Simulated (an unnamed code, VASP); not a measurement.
## Two plane-wave programs on I

```
CELL_PARAMETERS angstrom
3.63535 0.00000 0.00000
-1.81767 3.14830 0.00000
0.00000 0.00000 4.89713
ATOMIC_POSITIONS crystal
I 0.33333 0.66667 0.25000
I 0.66667 0.33333 0.75000
```

Change from the starting cell: volume scaled by 0.84, PAW files.

Alike in both runs: task single point; functional LDA; k mesh 12 × 12 × 7; occupations fermi-dirac, width 0.08 eV; no spin polarisation.

```csv
,VASP,unnamed code
version,VASP 6.6.1,unnamed code
potentials or method,"VASP PAW LDA potentials, release 64 (I)","PAW with the unnamed code's default frozen-core files, scalar-relativistic"
plane-wave cutoff (eV),520,420
valence electrons in the cell,14,34
```

The unnamed code gave:

- pressure (GPa): 7.6

Question: What did VASP give for the same quantities?

Answer: Pressure (GPa): 7.7.

LDA's correlation is that of Perdew and Zunger in VASP and of Perdew and Wang (1992) in the unnamed code. VASP's potentials hold 14 valence electrons a cell and the unnamed code's 34, so a difference there can come from the potentials and not from the codes.

Neither program's run includes spin-orbit coupling.

How long it took:

- unnamed code: 5.6 s of wall time on 1 thread of an Arm Neoverse V2, started by `dft run input.yaml --threads 1 --pin off --max-ram 2048MiB --backend cpu --events-out ev --progress --plain --runs-dir out`.

Each time is that of a single run on a shared host, so it is rough. A run may also have computed things that aren't shown. The unnamed code was a development build.
